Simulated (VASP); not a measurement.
A run of VASP 6.6.1 is set up as follows.

The input INCAR:

```
SYSTEM = MgO
PREC     = Accurate       ! precision mode
ENCUT    = 520            ! plane-wave cutoff, eV
EDIFF    = 1E-7           ! SCF threshold, eV
ISMEAR   = -1             ! smearing method
SIGMA    = 0.02           ! smearing width, eV
LREAL    = .FALSE.        ! projectors in reciprocal space
LASPH    = .TRUE.         ! aspherical terms in the spheres
NELM     = 120            ! most SCF steps
ALGO     = Normal         ! electronic algorithm
ISIF     = 2              ! what is computed and relaxed
LWAVE    = .FALSE.        ! write WAVECAR
LCHARG   = .FALSE.        ! write CHGCAR
GGA      = PE             ! functional
IBRION   = 2              ! ionic algorithm
NSW      = 80             ! ionic steps
EDIFFG   = -0.02          ! ionic threshold
GGA_COMPAT= .FALSE.      
NELMIN   = 4
```

KPOINTS

```
regular mesh
0
G
  8 8 8
  0 0 0
```

Contents of POSCAR:

```
MgO
1.0
    0.0000000000      2.1085000000      2.1085000000
    2.1085000000      0.0000000000      2.1085000000
    2.1085000000      2.1085000000      0.0000000000
Mg O
1 1
Direct
    0.0000000000      0.0000000000      0.0000000000
    0.5000000000      0.5000000000      0.5000000000
```

Potentials or basis: VASP PAW PBE potentials, release 64 (Mg, O).

Run with:

```bash
$ cat potpaw_PBE.64/Mg/POTCAR potpaw_PBE.64/O/POTCAR > POTCAR
$ mpirun -np 1 vasp_std > vasp.out
```

Estimate the band gap on the k mesh.

4.69 eV.

Final structure:
```
Mg O
1.0
     0.00000    2.10850    2.10850
     2.10850    0.00000    2.10850
     2.10850    2.10850    0.00000
Mg O
1 1
Direct
  0.00000 0.00000 0.00000
  0.50000 0.50000 0.50000
```

Caveat: the relaxation stopped at its first step, so nothing moved. PBE gaps usually lie below the measured ones, often by a third to a half.

The PBE relaxation behind this (2 atoms in its input) needed 7.1 s of wall time on one MPI rank of Intel Xeon 8481C. The host was shared with other jobs.
